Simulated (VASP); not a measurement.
Write the native input for VASP 6.6.1 that does the following.

| Quantity | Value |
| --- | --- |
| Task | single point |
| Functional | LDA |
| Potentials or basis | VASP PAW LDA potentials, release 64 (Co, O) |
| Cutoff | 600 eV |
| k mesh | 8 × 8 × 7 |
| Occupations | gaussian, width 0.05 eV |
| Spin | collinear spin, ferromagnetic start |
| Starting moments | [2.77, 0.38] μB |
| Fixed moment | 3 μB |
| Hubbard terms | Co d U = 2.0 eV |
| Dipole correction | no |
| Further INCAR settings | ALGO = Normal; EDIFF = 1e-06; NBANDS = 18 |

The structure of CoO lies in POSCAR:

```
CoO
1.0
    2.8562992300      0.0000000000      0.0000000000
   -1.4281496100      2.4736276900      0.0000000000
    0.0000000000      0.0000000000      2.7876065300
Co O
1 1
Direct
    0.0000000000      0.0000000000      0.0000000000
    0.6666666667      0.3333333333      0.5000000000
```

These files were run (other wordings do the same):

INCAR

```
SYSTEM = CoO
PREC = Accurate ; ENCUT = 600
EDIFF = 1E-6 ; ISMEAR = 0
SIGMA = 0.05 ; LREAL = .False.
LASPH = .True. ; NELM = 200
ALGO = Normal ; ISIF = 2
LWAVE = .False. ; LCHARG = .True.
ISPIN = 2 ; MAGMOM = 2.77 0.38
LORBIT = 11 ; NUPDOWN = 3.0
LMAXMIX = 4 ; LDAU = .True.
LDAUTYPE = 2 ; LDAUL = 2 -1
LDAUU = 2 0 ; LDAUJ = 0 0
LDAUPRINT = 1 ; GGA = CA
LELF = .True. ; LVHAR = .True.
NBANDS = 18 ; GGA_COMPAT = .False.
```

KPOINTS

```
Automatic mesh
0
Gamma
  8 8 7
  0 0 0
```

Potentials or basis: VASP PAW LDA potentials, release 64 (Co, O).

Launch:

```bash
$ cat potpaw_LDA.64/Co/POTCAR potpaw_LDA.64/O/POTCAR > POTCAR
$ mpirun -np 1 vasp_std > vasp.out
```

Results of the run:

The pressure is -22.6 GPa. The net moment is 3.00 μB per cell and the site moments are Co +2.60; O +0.35 μB. The valence electrons inside the program's atomic spheres are Co 7.81; O 4.92.

Caveat: the stress differs along the axes, from -28 to -20 GPa; the total moment is fixed, so each spin has its own Fermi level and the state may be an excited one; a cell with one magnetic atom can't hold antiferromagnetic order, which such compounds often take.

Run time: 29 s on 1 thread of Intel(R) Xeon(R) Processor (Emerald Rapids) (shared host), peak memory 0.15 GiB.
